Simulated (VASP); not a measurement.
# Li (R-3m) in VASP: notebook

Li is run at these levels: LDA; tasks: electric field gradients.

Everything below comes from runs of VASP 6.6.1. Logs are shortened: lines on timing, memory, paths and dates and some standing lists are left out, and cuts for length are marked.

**1. The cell of the first run**

The structure is trigonal, space group R-3m (No. 166). The conventional cell has a = 3.038 Å, b = 3.038 Å, c = 22.300 Å, α = 90.00°, β = 90.00°, γ = 120.00°. Within 4.0 Å of Li (site symmetry -3m) lie 12 Li at 3.04 Å. Within 4.0 Å of Li (site symmetry 3m) lie 12 Li at 3.03 to 3.04 Å.

**2. Electric field gradients, LDA (19.80 Å³/atom)**

INCAR

```
SYSTEM = Li
PREC = Accurate
ENCUT = 520
EDIFF = 1E-8
ISMEAR = -1
SIGMA = 0.08
LREAL = .False.
LASPH = .True.
NELM = 60
ALGO = Normal
ISIF = 2
LWAVE = .False.
LCHARG = .False.
LEFG = .True.
NBANDS = 12
```

KPOINTS

```
regular mesh
0
Gamma
  12 12 12
  0 0 0
```

POSCAR

```
Li
1.0
    1.5188472484      0.8769068677      7.4333932688
   -1.5188472484      0.8769068677      7.4333932688
    0.0000000000     -1.7538137355      7.4333932688
Li
3
Direct
    0.0000000000      0.0000000000      0.0000000000
    0.2220000000      0.2220000000      0.2220000000
    0.7780000000      0.7780000000      0.7780000000
```

Potentials or basis: VASP PAW LDA potentials, release 64 (Li_sv).

Started as:

```sh
> cat potpaw_LDA.64/Li_sv/POTCAR > POTCAR
> mpirun -np 1 vasp_std > vasp.out
```

OUTCAR:

```text
SYSTEM = Li
   PREC = Accurate
   ENCUT = 520
   EDIFF = 1E-8
   ISMEAR = -1
   LREAL = .False.
   LASPH = .True.
   NELM = 60
   ISIF = 2

 ion  position               nearest neighbor table
   1  0.000  0.000  0.000-
   2  0.222  0.222  0.222-
   3  0.778  0.778  0.778-

  LATTYP: Found a trigonal (rhomboedric) cell.
 ALAT       =     7.6374863736
 COS(alpha) =     0.9209034946

  Lattice vectors:

 A1 = (   1.5188472484,   0.8769068677,   7.4333932688)
 A2 = (  -1.5188472484,   0.8769068677,   7.4333932688)
 A3 = (   0.0000000000,  -1.7538137355,   7.4333932688)

Analysis of symmetry for initial positions (statically):
=====================================================================
 Subroutine PRICEL returns:
 Original cell was already a primitive cell.

 Routine SETGRP: Setting up the symmetry group for a
 trigonal (rhombohedral) supercell.

 Subroutine GETGRP returns: Found 12 space group operations
 (whereof 12 operations were pure point group operations)
 out of a pool of 12 trial point group operations.

The static configuration has the point symmetry D_3d.

Analysis of symmetry for dynamics (positions and initial velocities):
=====================================================================
 Subroutine PRICEL returns:
 Original cell was already a primitive cell.

 Routine SETGRP: Setting up the symmetry group for a
 trigonal (rhombohedral) supercell.

 Subroutine GETGRP returns: Found 12 space group operations
 (whereof 12 operations were pure point group operations)
 out of a pool of 12 trial point group operations.

The dynamic configuration has the point symmetry D_3d.

 Subroutine INISYM returns: Found 12 space group operations
 (whereof 12 operations are pure point group operations),
 and found     1 'primitive' translations

----------------------------------------------------------------------------------------

                                     Primitive cell

  volume of cell :      59.4027

  direct lattice vectors                    reciprocal lattice vectors
     1.518847248  0.876906868  7.433393269     0.329197028  0.190061993  0.044842688
    -1.518847248  0.876906868  7.433393269    -0.329197028  0.190061993  0.044842688
     0.000000000 -1.753813736  7.433393269     0.000000000 -0.380123985  0.044842688

  length of vectors
     7.637486374  7.637486374  7.637486374     0.382759861  0.382759861  0.382759861

  position of ions in fractional coordinates (direct lattice)
     0.000000000  0.000000000  0.000000000
     0.222000000  0.222000000  0.222000000
     0.778000000  0.778000000  0.778000000

  ion indices of the primitive-cell ions
   primitive index   ion index
                 1           1
                 2           2
                 3           3

----------------------------------------------------------------------------------------

 KPOINTS: regular mesh

Automatic generation of k-mesh.
 Grid dimensions read from file:
 generate k-points for:   12   12   12

 Generating k-lattice:

  Cartesian coordinates                     Fractional coordinates (reciprocal lattice)
     0.027433086  0.015838499  0.003736891     0.083333333 -0.000000000  0.000000000
    -0.027433086  0.015838499  0.003736891    -0.000000000  0.083333333  0.000000000
     0.000000000 -0.031676999  0.003736891     0.000000000  0.000000000  0.083333333

  Length of vectors
     0.031896655  0.031896655  0.031896655

  Shift w.r.t. Gamma in fractional coordinates (k-lattice)
     0.000000000  0.000000000  0.000000000

 Subroutine IBZKPT returns following result:
 ===========================================

 Found    189 irreducible k-points:

[... 37 lines left out ...]
   ISTART =      0    job   : 0-new  1-cont  2-samecut
   ICHARG =      2    charge: 1-file 2-atom 10-const
   ISPIN  =      1    spin polarized calculation?
   LNONCOLLINEAR =      F non collinear calculations
   LSORBIT =      F    spin-orbit coupling
   LASPH  =      T    aspherical Exc in radial PAW
   ENCUT  =  520.0 eV  38.22 Ry    6.18 a.u.  14.20 14.20 14.20*2*pi/ulx,y,z
   NELM   =     60;   NELMIN=  2; NELMDL= -5     # of ELM steps
   EDIFF  = 0.1E-07   stopping-criterion for ELM
   LREAL  =      F    real-space projection
   EDIFFG = 0.1E-06   stopping-criterion for IOM
   NSW    =      0    number of steps for IOM
   IBRION =     -1    ionic relax: 0-MD 1-quasi-New 2-CG
   NFREE  =      0    steps in history (QN), initial steepest desc. (CG)
   ISIF   =      2    stress and relaxation
   ISYM   =      2    0-nonsym 1-usesym 2-fastsym
   POTIM  = 0.5000    time-step for ionic-motion
   TEBEG  =    0.0;   TEEND  =   0.0 temperature during run
   PSTRESS=    0.0 pullay stress
   NELECT =       9.0000    total number of electrons
   NUPDOWN=      -1.0000    fix difference up-down
   EMIN   =  10.00;   EMAX   =-10.00  energy-range for DOS
   EFERMI =   0.00;   METHOD = LEGACY
   ISMEAR =    -1;   SIGMA  =   0.08  broadening in eV -4-tet -1-fermi 0-gaus
   EFERMI_NEDOS =   21; number of points for ismear=-14 and -15
   IALGO  =     38    algorithm
   IMIX   =      4    mixing-type and parameters
     AMIX     =   0.40;   BMIX     =  1.00
     AMIX_MAG =   1.60;   BMIX_MAG =  1.00
  volume/ion in A,a.u.               =      19.80       133.62
  Fermi-wavevector in a.u.,A,eV,Ry     =   0.872744  1.649248 10.363321  0.761683
  Thomas-Fermi vector in A             =   1.992037
   LORBIT       =      0    0 simple, 1 ext, 2 COOP (PROOUT), +10 PAW based schemes
   GGA     = CA    functional components
   LHFCALC =     F    Hartree Fock is set to
   AEXX    =    0.0000 exact exchange contribution
   IVDW    =     0    specifies the selected vdW correction
   LEPSILON=     F    determine dielectric tensor
   LRPA    =     F    only Hartree local field effects (RPA)
 non-spin polarized calculation
  energy-cutoff  :      520.00
  volume of cell :       59.40
 maximum number of plane-waves:      1624
 NGX is ok and might be reduce to    60

 number of electron       9.0000005 magnetization

 Free energy of the ion-electron system (eV)
  ---------------------------------------------------
  ext. energy  EPLUGINS =         0.00000000
  ---------------------------------------------------
  free energy    TOTEN  =        -6.15318119 eV

  energy without entropy =       -6.12367577  energy(sigma->0) =       -6.13842848

 E-fermi :   0.6496     XC(G=0):  -7.2033

 val. band max:        0.6441861903   @ k =  -0.1667   0.1667   0.1667
 cond. band min:       0.6643391232   @ k =  -0.2500   0.3333   0.2500
 fundamental gap:      0.0201529329
 Fermi energy:         0.6495755503

 k-point     1 :       0.0000    0.0000    0.0000
  band No.  band energies     occupation
      1     -44.9273      2.00000
      2     -44.9112      2.00000
      3     -44.9058      2.00000
      4      -2.8567      2.00000
      5      -0.9145      2.00000
      6      -0.9144      2.00000
      7       6.4460      0.00000
      8       6.4741      0.00000
      9      13.4748      0.00000
     10      13.4748      0.00000
     11      13.6087      0.00000
     12      13.6087      0.00000
[... 331 lines left out ...]
 k-point    24 :      -0.4167    0.1667    0.0000
  band No.  band energies     occupation
      1     -44.9063      2.00000
      2     -44.8971      2.00000
      3     -44.8948      2.00000
      4       1.0272      0.01767
      5       1.8518      0.00000
      6       2.1255      0.00000
      7       4.3791      0.00000
      8       4.6425      0.00000
      9       5.2268      0.00000
     10       7.1361      0.00000
     11       7.7146      0.00000
     12       9.3874      0.00000

 [... further k-points ...]

------------------------ aborting loop because EDIFF is reached ----------------------------------------

  FORCE on cell =-STRESS in cart. coord.  units (eV):
  Direction    XX          YY          ZZ          XY          YZ          ZX
  --------------------------------------------------------------------------------------
  -------------------------------------------------------------------------------------
  Total       -0.2350573     -0.2350573     -0.3033844     -0.0000000      0.0000000      0.0000000
  in kB       -6.3398409     -6.3398409     -8.1827252     -0.0000000      0.0000000      0.0000000
  external PRESSURE =      -6.9541357 kB  Pullay stress =       0.0000000 kB

 VOLUME and BASIS-vectors are now :
 -----------------------------------------------------------------------------
  energy-cutoff  :      520.00
  volume of cell :       59.40
      direct lattice vectors                 reciprocal lattice vectors
     1.518847248  0.876906868  7.433393269     0.329197028  0.190061993  0.044842688
    -1.518847248  0.876906868  7.433393269    -0.329197028  0.190061993  0.044842688
     0.000000000 -1.753813736  7.433393269     0.000000000 -0.380123985  0.044842688

 POSITION                                       TOTAL-FORCE (eV/Angst)
 -----------------------------------------------------------------------------------
      0.00000      0.00000      0.00000         0.000000      0.000000      0.000000
      0.00000     -0.00000      4.95064         0.000000     -0.000000      0.009832
      0.00000     -0.00000     17.34954         0.000000      0.000000     -0.009832
 -----------------------------------------------------------------------------------
    total drift:                               -0.000000     -0.000000      0.000000

  FREE ENERGIE OF THE ION-ELECTRON SYSTEM (eV)
  ---------------------------------------------------
  free  energy   TOTEN  =        -6.1531811850 eV

  energy  without entropy=       -6.1236757651  energy(sigma->0) =       -6.13842848

 Electric field gradients (V/A^2)
---------------------------------------------------------------------
 ion       V_xx      V_yy      V_zz      V_xy      V_xz      V_yz
---------------------------------------------------------------------
   1      -0.023    -0.023     0.047    -0.000    -0.000     0.000
   2      -0.034    -0.034     0.068     0.000    -0.000     0.000
   3      -0.034    -0.034     0.068     0.000    -0.000     0.000
---------------------------------------------------------------------

 Electric field gradients after diagonalization (V/A^2)
 (convention: |V_zz| > |V_xx| > |V_yy|)
----------------------------------------------------------------------
 ion       V_xx      V_yy      V_zz     asymmetry (V_yy - V_xx)/ V_zz
----------------------------------------------------------------------
   1      -0.023    -0.023     0.047       0.000
   2      -0.034    -0.034     0.068       0.000
   3      -0.034    -0.034     0.068       0.000
----------------------------------------------------------------------

           NMR quadrupolar parameters

 Cq : quadrupolar parameter    Cq=e*Q*V_zz/h
 eta: asymmetry parameters     (V_yy - V_xx)/ V_zz
 Q  : nuclear electric quadrupole moment in mb (millibarn)
----------------------------------------------------------------------
 ion       Cq(MHz)       eta       Q (mb)
----------------------------------------------------------------------
   1       0.000       0.000       1.000
   2       0.000       0.000       1.000
   3       0.000       0.000       1.000
----------------------------------------------------------------------
```

It took 15 min on 1 thread of Intel Xeon 8259CL, shared host; peak memory 0.39 GiB.

Results:

```yaml
Free_energy: -6.1532 eV
Largest_force: 0.010 eV/Å
Band_gap_on_the_k_mesh: zero (an odd number of electrons rules out a gap without spin polarisation)
Largest_electric_field_gradient_by_atom: Li +0.05, +0.07 (each value once) V/Å²
```

Forces in eV/Å, atoms in the order of the input:
```
Li   0.000  0.000  0.000
Li   0.000  0.000  0.010
Li   0.000  0.000 -0.010
```

Caveat: the cutoff is under 1.25 times the usual one of these potentials, so pressure, stress and relaxed cells hold a basis-set (Pulay) error; without QUAD_EFG the Cq values of the log hold for a quadrupole moment of 1 mb, not for the nuclei.

(Continued in part 2 of 2.)

The gap in the log of VASP goes by the Fermi energy; the results here count the filled bands.